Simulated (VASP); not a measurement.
TiS2:

```
Ti S
1.0
     3.41200    0.00000    0.00000
    -1.70600    2.95488    0.00000
     0.00000    0.00000    5.69500
Ti S
1 2
Direct
  0.00000 0.00000 0.00000
  0.33333 0.66667 0.25000
  0.66667 0.33333 0.75000
```

```yaml
Program: VASP 6.6.1
Task: relaxation of cell and atoms
Functional: r2SCAN
Dispersion: D3(BJ)
Potentials_or_basis: VASP PAW PBE potentials, release 64 (Ti_sv, S)
Cutoff: 550 eV
k_mesh: 12 × 12 × 6
Occupations: gaussian, width 0.01 eV
Spin: no spin polarisation
```

At the start: pressure -1.6 GPa; volume 19.14 Å³/atom.

Task: Where does the relaxation end?

Result: Over 9 steps the energy falls by 2.3 meV/atom and the volume is 19.07 Å³/atom (-0.4 %); space group P-3m1 (No. 164, to 0.1 Å) before and after.

Step by step:
```
step  energy change (eV)  largest force (eV/Å)  pressure (GPa)  volume (Å³)
   1              0.0000                0.3019           -1.63        57.42
   2              0.0021                0.2568            2.38        55.81
   3             -0.0061                0.0492            0.17        56.67
   4             -0.0064                0.0320            0.09        56.78
   5             -0.0065                0.0129            0.01        56.92
   6             -0.0065                0.0151            0.02        56.90
   7             -0.0067                0.0122            0.02        56.96
   8             -0.0069                0.0036            0.01        57.13
   9             -0.0069                0.0005            0.01        57.21
```

Final structure:
```
Ti S
1.0
     3.40533    0.00000    0.00000
    -1.70267    2.94910    0.00000
     0.00000    0.00000    5.69692
Ti S
1 2
Cartesian
  1.7027 2.9491 0.0000
  0.0000 1.9661 1.4045
  1.7027 0.9830 4.2924
```

Caveat: the PAW data sets were made with another functional, which shifts forces and pressure a little.

Run time: the r2SCAN+D3(BJ) cell relaxation behind this (3 atoms in its input) needed 90 min of wall time on one MPI rank of virtual AMD Turin. Command: `mpirun -np 1 vasp_std > vasp.out`. The host was shared with other jobs.
